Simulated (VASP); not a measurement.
Here is a VASP 6.6.1 calculation.

INCAR

```
SYSTEM = B3C2
ALGO = Normal ; EDIFF = 1E-7
EDIFFG = -0.08 ; ENCUT = 600
GGA = PE ; GGA_COMPAT = .False.
IBRION = 2 ; ISIF = 3
ISMEAR = 0 ; LASPH = .True.
LCHARG = .False. ; LREAL = .False.
LWAVE = .False. ; NELM = 120
NELMIN = 4 ; NSW = 36
PREC = Accurate ; SIGMA = 0.2
```

Contents of KPOINTS:

```
k-points
0
Gamma
  5 5 5
  0 0 0
```

File POSCAR:

```
B3C2
1.0
   -2.1770978200      2.1770978200      2.9002352300
    2.1770978200     -2.1770978200      2.9002352300
    2.1770978200      2.1770978200     -2.9002352300
B C
3 2
Direct
    0.0000000000      0.0000000000      0.0000000000
    0.7500000000      0.2500000000      0.5000000000
    0.2500000000      0.7500000000      0.5000000000
    0.5000000000      0.0000000000      0.5000000000
    0.0000000000      0.5000000000      0.5000000000
```

Potentials or basis: VASP PAW PBE potentials, release 64 (B, C).

The run is started by

```sh
$ cat potpaw_PBE.64/B/POTCAR potpaw_PBE.64/C/POTCAR > POTCAR
$ mpirun -np 1 vasp_std > vasp.out
```

(1) What does it give for the space group after relaxing (to 0.1 Å)?

(2) Estimate the relaxed cell.

Results:

(1) I4/mmm (No. 139).

(2) a = 3.975 Å, b = 3.975 Å, c = 3.975 Å, α = 120.80°, β = 120.80°, γ = 88.62°.

Caveat: an odd number of electrons without spin polarisation forces a metal; a magnetic or distorted state may lie lower.

Cost: the PBE cell relaxation behind this (5 atoms in its input) needed 3.4 min of wall time on one MPI rank of Intel Xeon 8481C. The host was shared with other jobs.
